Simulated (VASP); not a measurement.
The system is HoO.

```xyz
2
Lattice="3.0640 0.0000 0.0000 -1.5320 2.6535 0.0000 0.0000 0.0000 2.9903" Properties=species:S:1:pos:R:3 pbc="T T T"
Ho    0.0000    0.0000    0.0000
O     1.5320    0.8845    1.4952
```

Base run:

* Program: VASP 6.6.1
* Functional: LDA
* Potentials or basis: VASP PAW PBE potentials, release 64 (Ho, O)
* Cutoff: 600 eV
* k mesh: 7 × 7 × 6
* Occupations: gaussian, width 0.05 eV
* Spin: collinear spin, ferromagnetic start
* Starting moments: [3.62, -0.03] μB
* Fixed moment: 3 μB
* Hubbard terms: Ho f U = 1.0 eV

Its results: pressure 18.8 GPa; net moment 3.00 μB per cell; site moments Ho +3.18; O -0.01 μB.

**Question.** The run is repeated on the same cell with these changes: fixed moment from 3 μB to none; moments at the start from [3.62, -0.03] to [4.0, 0.0]. What comes out?

**Answer.** Pressure 17.0 GPa; net moment 3.42 μB per cell; site moments Ho +3.41; O +0.00 μB.

Caveats: the magnetic or orbital state may not be the lowest; the PAW data sets were made with another functional, which shifts forces and pressure a little; the stress differs along the axes, from 13 to 22 GPa (at least some runs); the total moment is fixed, so each spin has its own Fermi level and the state may be an excited one (at least some runs); the stress differs along the axes, from 13 to 19 GPa (at least some runs).

Time and hardware: of two timed runs behind this (LDA+U single point; inputs of 2 atoms), the shorter took 43 s of wall time and the longer 5.5 min, on one MPI rank of Intel Xeon 8481C. Launch command: `mpirun -np 1 vasp_std > vasp.out`. The hosts were shared with other jobs, which can slow a run.
